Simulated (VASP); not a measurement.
## WS2: single point with HSE06

The system is WS2, a slab with vacuum.

```
CELL_PARAMETERS angstrom
3.18031 0.00000 0.00000
-1.59016 2.68538 0.00000
0.00000 0.00000 30.83257
ATOMIC_POSITIONS crystal
W 0.33235 0.66470 0.29190
S 0.66716 0.33432 0.34292
S 0.66716 0.33432 0.24088
```

This cell differs from its parent crystal: uniaxial y strain -2.5%.

* Program: VASP 6.6.1
* Task: single point
* Functional: HSE06
* Potentials or basis: VASP PAW PBE potentials, release 64 (W_sv, S)
* Cutoff: 520 eV
* k mesh: 6 × 6 × 1
* Occupations: gaussian, width 0.01 eV
* Spin: no spin polarisation

| Quantity | Value |
| --- | --- |
| Largest force | 0.258 eV/Å |
| Band gap on the k mesh | 2.49 eV |

Forces on the atoms (eV/Å):
```
W    0.000  0.012  0.000
S    0.000 -0.006 -0.258
S    0.000 -0.006  0.258
```

Levels at points of the mesh, in eV from the valence-band top:
| k point | band 10 | band 11 | band 12 | band 13 | band 14 | band 15 | band 16 | band 17 |
| --- | --- | --- | --- | --- | --- | --- | --- | --- |
| (0.00, 0.00, 0.00) | -2.64 | -1.87 | -1.67 | -0.22 | 3.64 | 3.68 | 3.81 | 3.97 |
| (0.50, 0.00, 0.00) | -3.79 | -2.69 | -1.36 | -1.24 | 3.67 | 4.19 | 4.96 | 5.79 |
| (0.00, 0.50, 0.00) | -4.10 | -2.59 | -1.65 | -1.09 | 3.78 | 4.15 | 4.83 | 5.67 |

Run time: 87 min on 1 thread of Oxide Virtual Turin-like Processor (shared host), peak memory 0.51 GiB.

Caveat: the cell differs from its parent crystal (uniaxial y strain -2.5%); the PAW data sets were made with another functional, which shifts forces and pressure a little; spin-orbit coupling is left out, which moves the levels of the heavy elements.
